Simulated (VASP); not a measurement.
# PbSe (Fm-3m) in VASP: notebook

The runs below take PbSe through relaxation of cell and atoms, single point, with LDA.

Program: VASP 6.6.1. These are calculated values, not measurements. Logs are shortened: lines on timing, memory, paths and dates and some standing lists are left out, and cuts for length are marked.

**1. The cell of the first run**

It takes space group Fm-3m (No. 225, cubic). The conventional cell has a = 6.182 Å, b = 6.182 Å, c = 6.182 Å, α = 90.00°, β = 90.00°, γ = 90.00°. Within 4.1 Å of Pb (site symmetry m-3m) lie 6 Se at 3.09 Å. Within 4.1 Å of Se (site symmetry m-3m) lie 6 Pb at 3.09 Å.

**2. Relaxation of cell and atoms, LDA**

Contents of INCAR:

```
  PREC = Accurate
  ENCUT = 500
  EDIFF = 1E-7
  ISMEAR = 0
  SIGMA = 0.01
  LREAL = False
  LASPH = True
  NELM = 120
  ALGO = Normal
  ISIF = 3
  LWAVE = False
  LCHARG = False
  IBRION = 2
  NSW = 100
  EDIFFG = -0.002
  GGA_COMPAT = False
  NELMIN = 4
```

Contents of KPOINTS:

```
Automatic mesh
0
Gamma
  10 10 10
```

Contents of POSCAR:

```
PbSe
1.0
    0.0000000000      3.0908235400      3.0908235400
    3.0908235400      0.0000000000      3.0908235400
    3.0908235400      3.0908235400      0.0000000000
Pb Se
1 1
Direct
    0.0000000000      0.0000000000      0.0000000000
    0.5000000000      0.5000000000      0.5000000000
```

Potentials or basis: VASP PAW LDA potentials, release 64 (Pb_d, Se).

Command:

```bash
$ cat potpaw_LDA.64/Pb_d/POTCAR potpaw_LDA.64/Se/POTCAR > POTCAR
$ mpirun -np 1 vasp_std > vasp.out
```

OUTCAR:

```text
PREC = Accurate
   ENCUT = 500
   EDIFF = 1E-7
   ISMEAR = 0
   LREAL = False
   LASPH = True
   NELM = 120
   ISIF = 3
   IBRION = 2
   NSW = 100
   EDIFFG = -0.002
   NELMIN = 4

 ion  position               nearest neighbor table
   1  0.000  0.000  0.000-   2 3.09   2 3.09   2 3.09   2 3.09   2 3.09   2 3.09
   2  0.500  0.500  0.500-   1 3.09   1 3.09   1 3.09   1 3.09   1 3.09   1 3.09

  LATTYP: Found a face centered cubic cell.
 ALAT       =     6.1816470800

  Lattice vectors:

 A1 = (   0.0000000000,   3.0908235400,   3.0908235400)
 A2 = (   3.0908235400,   0.0000000000,   3.0908235400)
 A3 = (   3.0908235400,   3.0908235400,   0.0000000000)

Analysis of symmetry for initial positions (statically):
=====================================================================
 Subroutine PRICEL returns:
 Original cell was already a primitive cell.

 Routine SETGRP: Setting up the symmetry group for a
 face centered cubic supercell.

 Subroutine GETGRP returns: Found 48 space group operations
 (whereof 48 operations were pure point group operations)
 out of a pool of 48 trial point group operations.

The static configuration has the point symmetry O_h .

Analysis of symmetry for dynamics (positions and initial velocities):
=====================================================================
 Subroutine PRICEL returns:
 Original cell was already a primitive cell.

 Routine SETGRP: Setting up the symmetry group for a
 face centered cubic supercell.

 Subroutine GETGRP returns: Found 48 space group operations
 (whereof 48 operations were pure point group operations)
 out of a pool of 48 trial point group operations.

The dynamic configuration has the point symmetry O_h .

 Subroutine INISYM returns: Found 48 space group operations
 (whereof 48 operations are pure point group operations),
 and found     1 'primitive' translations

----------------------------------------------------------------------------------------

                                     Primitive cell

  volume of cell :      59.0545

  direct lattice vectors                    reciprocal lattice vectors
     0.000000000  3.090823540  3.090823540    -0.161769183  0.161769183  0.161769183
     3.090823540  0.000000000  3.090823540     0.161769183 -0.161769183  0.161769183
     3.090823540  3.090823540  0.000000000     0.161769183  0.161769183 -0.161769183

  length of vectors
     4.371084569  4.371084569  4.371084569     0.280192445  0.280192445  0.280192445

  position of ions in fractional coordinates (direct lattice)
     0.000000000  0.000000000  0.000000000
     0.500000000  0.500000000  0.500000000

  ion indices of the primitive-cell ions
   primitive index   ion index
                 1           1
                 2           2

----------------------------------------------------------------------------------------

 KPOINTS: Automatic mesh

Automatic generation of k-mesh.
 Grid dimensions read from file:
 generate k-points for:   10   10   10

 Generating k-lattice:

  Cartesian coordinates                     Fractional coordinates (reciprocal lattice)
    -0.016176918  0.016176918  0.016176918     0.100000000  0.000000000  0.000000000
     0.016176918 -0.016176918  0.016176918     0.000000000  0.100000000  0.000000000
     0.016176918  0.016176918 -0.016176918     0.000000000  0.000000000  0.100000000

  Length of vectors
     0.028019244  0.028019244  0.028019244

  Shift w.r.t. Gamma in fractional coordinates (k-lattice)
     0.000000000  0.000000000  0.000000000

 Subroutine IBZKPT returns following result:
 ===========================================

 Found     47 irreducible k-points:

 Following reciprocal coordinates:
            Coordinates               Weight
  0.000000  0.000000  0.000000      1.000000
  0.100000  0.000000  0.000000      8.000000
  0.200000  0.000000  0.000000      8.000000
  0.300000  0.000000  0.000000      8.000000
  0.400000  0.000000  0.000000      8.000000
  0.500000  0.000000  0.000000      4.000000
[... 16 lines left out ...]
  0.300000  0.300000  0.000000      6.000000
  0.400000  0.300000  0.000000     24.000000
 [... further k-points ...]
   k-points           NKPTS =     47   k-points in BZ     NKDIM =     47   number of bands    NBANDS=     14
   number of dos      NEDOS =    301   number of ions     NIONS =      2
   total plane-waves  NPLWV =  32768
   dimension x,y,z NGX =    32 NGY =   32 NGZ =   32
   dimension x,y,z NGXF=    64 NGYF=   64 NGZF=   64
   ions per type =               1   1
   NGX,Y,Z   is equivalent  to a cutoff of  12.17, 12.17, 12.17 a.u.
   NGXF,Y,Z  is equivalent  to a cutoff of  24.34, 24.34, 24.34 a.u.
 SYSTEM =  unknown system
   PREC   = accura    normal or accurate (medium, high low for compatibility)
   ISTART =      0    job   : 0-new  1-cont  2-samecut
   ICHARG =      2    charge: 1-file 2-atom 10-const
   ISPIN  =      1    spin polarized calculation?
   LNONCOLLINEAR =      F non collinear calculations
   LSORBIT =      F    spin-orbit coupling
   LASPH  =      T    aspherical Exc in radial PAW
   ENCUT  =  500.0 eV  36.75 Ry    6.06 a.u.   7.97  7.97  7.97*2*pi/ulx,y,z
   NELM   =    120;   NELMIN=  4; NELMDL= -5     # of ELM steps
   EDIFF  = 0.1E-06   stopping-criterion for ELM
   LREAL  =      F    real-space projection
   EDIFFG = -.2E-02   stopping-criterion for IOM
   NSW    =    100    number of steps for IOM
   IBRION =      2    ionic relax: 0-MD 1-quasi-New 2-CG
   NFREE  =      1    steps in history (QN), initial steepest desc. (CG)
   ISIF   =      3    stress and relaxation
   ISYM   =      2    0-nonsym 1-usesym 2-fastsym
   POTIM  = 0.5000    time-step for ionic-motion
   TEBEG  =    0.0;   TEEND  =   0.0 temperature during run
   PSTRESS=    0.0 pullay stress
   NELECT =      20.0000    total number of electrons
   NUPDOWN=      -1.0000    fix difference up-down
   EMIN   =  10.00;   EMAX   =-10.00  energy-range for DOS
   EFERMI =   0.00;   METHOD = LEGACY
   ISMEAR =     0;   SIGMA  =   0.01  broadening in eV -4-tet -1-fermi 0-gaus
   EFERMI_NEDOS =   21; number of points for ismear=-14 and -15
   IALGO  =     38    algorithm
   IMIX   =      4    mixing-type and parameters
     AMIX     =   0.40;   BMIX     =  1.00
     AMIX_MAG =   1.60;   BMIX_MAG =  1.00
  volume/ion in A,a.u.               =      29.53       199.26
  Fermi-wavevector in a.u.,A,eV,Ry     =   1.141127  2.156417 17.717107  1.302171
  Thomas-Fermi vector in A             =   2.277828
   LORBIT       =      0    0 simple, 1 ext, 2 COOP (PROOUT), +10 PAW based schemes
   GGA     = CA    functional components
   LHFCALC =     F    Hartree Fock is set to
   AEXX    =    0.0000 exact exchange contribution
   IVDW    =     0    specifies the selected vdW correction
   LEPSILON=     F    determine dielectric tensor
   LRPA    =     F    only Hartree local field effects (RPA)
 conjugate gradient relaxation of ions
 non-spin polarized calculation
 Gauss-broadening in eV      SIGMA  =   0.01
  energy-cutoff  :      500.00
  volume of cell :       59.05
 maximum number of plane-waves:      1524
   NGX = 15   NGY = 15   NGZ = 15

--------------------------------------- Ionic step        1  -------------------------------------------

 number of electron      19.9999993 magnetization

 Free energy of the ion-electron system (eV)
  ---------------------------------------------------
  ext. energy  EPLUGINS =         0.00000000
  ---------------------------------------------------
  free energy    TOTEN  =        -9.41609782 eV

  energy without entropy =       -9.41609782  energy(sigma->0) =       -9.41609782

 E-fermi :   4.5658     XC(G=0):  -9.7139

 val. band max:        4.5232753858   @ k =   0.5000   0.0000   0.0000
 cond. band min:       4.7763817789   @ k =   0.5000   0.0000   0.0000
 fundamental gap:      0.2531063931
 Fermi energy:         4.5657632624

 k-point     1 :       0.0000    0.0000    0.0000
  band No.  band energies     occupation
      1     -12.1846      2.00000
      2     -12.1846      2.00000
      3     -12.1842      2.00000
      4     -12.1842      2.00000
      5     -12.1842      2.00000
      6      -8.8250      2.00000
      7      -1.8822      2.00000
      8       2.8086      2.00000
      9       2.8086      2.00000
     10       2.8086      2.00000
     11       9.0790      0.00000
     12       9.0790      0.00000
     13       9.0790      0.00000
     14      11.0792      0.00000
[... 492 lines left out ...]
  FREE ENERGIE OF THE ION-ELECTRON SYSTEM (eV)
  ---------------------------------------------------
  free  energy   TOTEN  =        -9.4581706699 eV

  energy  without entropy=       -9.4581671745  energy(sigma->0) =       -9.45816892

[... ionic steps 4 to 17 ...]

--------------------------------------- Ionic step       18  -------------------------------------------

 number of electron      20.0000005 magnetization

------------------------ aborting loop because EDIFF is reached ----------------------------------------

  FORCE on cell =-STRESS in cart. coord.  units (eV):
  Direction    XX          YY          ZZ          XY          YZ          ZX
  --------------------------------------------------------------------------------------
  -------------------------------------------------------------------------------------
  Total        0.0109610      0.0109610      0.0109610      0.0000000      0.0000000     -0.0000000
  in kB        0.3179718      0.3179718      0.3179718      0.0000000      0.0000000     -0.0000000
  external PRESSURE =       0.3179718 kB  Pullay stress =       0.0000000 kB
[... 57 lines left out ...]
  energy  without entropy=       -9.4581714250  energy(sigma->0) =       -9.45817274

--------------------------------------- Ionic step       20  -------------------------------------------

 number of electron      20.0000005 magnetization

 Free energy of the ion-electron system (eV)
  ---------------------------------------------------
  ext. energy  EPLUGINS =         0.00000000
  ---------------------------------------------------
  free energy    TOTEN  =        -9.45817421 eV

  energy without entropy =       -9.45817174  energy(sigma->0) =       -9.45817298

 E-fermi :   5.4356     XC(G=0): -10.0120

 val. band max:        5.4185135769   @ k =   0.5000   0.0000   0.0000
 cond. band min:       5.4526130685   @ k =   0.5000   0.0000   0.0000
 fundamental gap:      0.0340994916
 Fermi energy:         5.4355633240

 k-point     1 :       0.0000    0.0000    0.0000
  band No.  band energies     occupation
      1     -11.4673      2.00000
      2     -11.4673      2.00000
      3     -11.4633      2.00000
      4     -11.4633      2.00000
      5     -11.4633      2.00000
      6      -8.5522      2.00000
      7      -0.9399      2.00000
      8       3.3446      2.00000
      9       3.3446      2.00000
     10       3.3446      2.00000
     11      10.0642      0.00000
     12      10.0642      0.00000
     13      10.0642      0.00000
     14      11.7787      0.00000
[... 420 lines left out ...]
  FREE ENERGIE OF THE ION-ELECTRON SYSTEM (eV)
  ---------------------------------------------------
  free  energy   TOTEN  =        -9.4581742084 eV

  energy  without entropy=       -9.4581717421  energy(sigma->0) =       -9.45817298

 reached required accuracy - stopping structural energy minimisation
```

It took 2.7 min on 1 thread of Intel Xeon 8481C, shared host; peak memory 0.19 GiB.

What came out:

```
Free energy                           : -9.4582 eV
Relaxed volume                        : 27.63 Å³/atom
Relaxed cell                          : a = 4.275 Å, b = 4.275 Å, c = 4.275 Å, α = 60.00°, β = 60.00°, γ = 60.00°
Space group after relaxing (to 0.1 Å) : Fm-3m (No. 225)
Energy gained by relaxing             : 21.0 meV/atom
Ionic steps                           : 20
Pressure after relaxing               : 0.0 GPa
Band gap on the k mesh                : 0.03 eV
```

The path:
```csv
step,energy change (eV),largest force (eV/Å),pressure (GPa),volume (Å³)
1,0.0000,0.0000,-3.34,59.05
2,-0.0365,0.0000,1.40,53.94
3,-0.0421,0.0000,0.03,55.23
4,-0.0421,0.0000,-0.04,55.30
5,-0.0421,0.0000,-0.05,55.30
6,-0.0421,0.0000,-0.04,55.30
7,-0.0421,0.0000,-0.04,55.30
8,-0.0421,0.0000,-0.04,55.30
9,-0.0421,0.0000,-0.04,55.30
10,-0.0421,0.0000,-0.04,55.30
11,-0.0421,0.0000,-0.04,55.30
12,-0.0421,0.0000,-0.04,55.30
13,-0.0421,0.0000,-0.04,55.30
14,-0.0421,0.0000,-0.04,55.30
15,-0.0421,0.0000,-0.04,55.29
16,-0.0421,0.0000,-0.03,55.28
17,-0.0421,0.0000,-0.01,55.27
18,-0.0421,0.0000,0.03,55.23
19,-0.0421,0.0000,0.02,55.25
20,-0.0421,0.0000,0.00,55.26
```

Final structure:
```
CELL_PARAMETERS angstrom
0.00000 3.02316 3.02316
3.02316 0.00000 3.02316
3.02316 3.02316 0.00000
ATOMIC_POSITIONS crystal
Pb 0.00000 0.00000 0.00000
Se 0.50000 0.50000 0.50000
```

Caveat: spin-orbit coupling is left out, which moves the levels of the heavy elements. A k mesh can miss the band edges.

**3. Single point, LDA**

This run uses another cell than the first one, of 27.56 Å³/atom.

Contents of INCAR:

```
SYSTEM = PbSe
PREC = Accurate ; ENCUT = 500
EDIFF = 1E-6 ; ISMEAR = 0
SIGMA = 0.1 ; LREAL = .FALSE.
LASPH = .TRUE. ; NELM = 120
ALGO = Normal ; ISIF = 2
LWAVE = .FALSE. ; LCHARG = .FALSE.
NBANDS = 17 ; GGA_COMPAT = .FALSE.
```

Contents of KPOINTS:

```
regular mesh
0
G
  12 12 12
  0 0 0
```

Contents of POSCAR:

```
PbSe
1.0
    0.0000000000      3.0204942830      3.0204942830
    3.0204942830      0.0000000000      3.0204942830
    3.0204942830      3.0204942830      0.0000000000
Pb Se
1 1
Direct
    0.0000000000      0.0000000000      0.0000000000
    0.5000000000      0.5000000000      0.5000000000
```

Potentials or basis: VASP PAW LDA potentials, release 64 (Pb_d, Se).

Command:

```bash
$ cat potpaw_LDA.64/Pb_d/POTCAR potpaw_LDA.64/Se/POTCAR > POTCAR
$ mpirun -np 1 vasp_std > vasp.out
```

OUTCAR:

```text
SYSTEM = PbSe
   PREC = Accurate
   ENCUT = 500
   EDIFF = 1E-6
   ISMEAR = 0
   LREAL = .FALSE.
   LASPH = .TRUE.
   NELM = 120
   ISIF = 2

 ion  position               nearest neighbor table
   1  0.000  0.000  0.000-   2 3.02   2 3.02   2 3.02   2 3.02   2 3.02   2 3.02
   2  0.500  0.500  0.500-   1 3.02   1 3.02   1 3.02   1 3.02   1 3.02   1 3.02

  LATTYP: Found a face centered cubic cell.
 ALAT       =     6.0409885660

  Lattice vectors:

 A1 = (   0.0000000000,   3.0204942830,   3.0204942830)
 A2 = (   3.0204942830,   0.0000000000,   3.0204942830)
 A3 = (   3.0204942830,   3.0204942830,   0.0000000000)

[... 664 lines left out ...]

  FORCE on cell =-STRESS in cart. coord.  units (eV):
  Direction    XX          YY          ZZ          XY          YZ          ZX
  --------------------------------------------------------------------------------------
  -------------------------------------------------------------------------------------
  Total        0.0457118      0.0457118      0.0457118      0.0000000      0.0000000     -0.0000000
  in kB        1.3288461      1.3288461      1.3288461      0.0000000      0.0000000     -0.0000000
  external PRESSURE =       1.3288461 kB  Pullay stress =       0.0000000 kB

 VOLUME and BASIS-vectors are now :
 -----------------------------------------------------------------------------
  energy-cutoff  :      500.00
  volume of cell :       55.11
      direct lattice vectors                 reciprocal lattice vectors
     0.000000000  3.020494283  3.020494283    -0.165535821  0.165535821  0.165535821
     3.020494283  0.000000000  3.020494283     0.165535821 -0.165535821  0.165535821
     3.020494283  3.020494283  0.000000000     0.165535821  0.165535821 -0.165535821

 POSITION                                       TOTAL-FORCE (eV/Angst)
 -----------------------------------------------------------------------------------
      0.00000      0.00000      0.00000        -0.000000      0.000000     -0.000000
      3.02049      3.02049      3.02049         0.000000     -0.000000      0.000000
 -----------------------------------------------------------------------------------
    total drift:                                0.000000     -0.000000     -0.000000

  FREE ENERGIE OF THE ION-ELECTRON SYSTEM (eV)
  ---------------------------------------------------
  free  energy   TOTEN  =        -9.4569402961 eV

  energy  without entropy=       -9.4566830862  energy(sigma->0) =       -9.45681169
```

Wall time 25 s (1 thread of Intel Xeon 8481C, shared host); peak memory 0.2 GiB.

What came out:

| Item | Value |
| --- | --- |
| Free energy | -9.4569 eV |
| Pressure | 0.1 GPa |
| Band gap on the k mesh | 0.02 eV |

Caveat: spin-orbit coupling is left out, which moves the levels of the heavy elements.
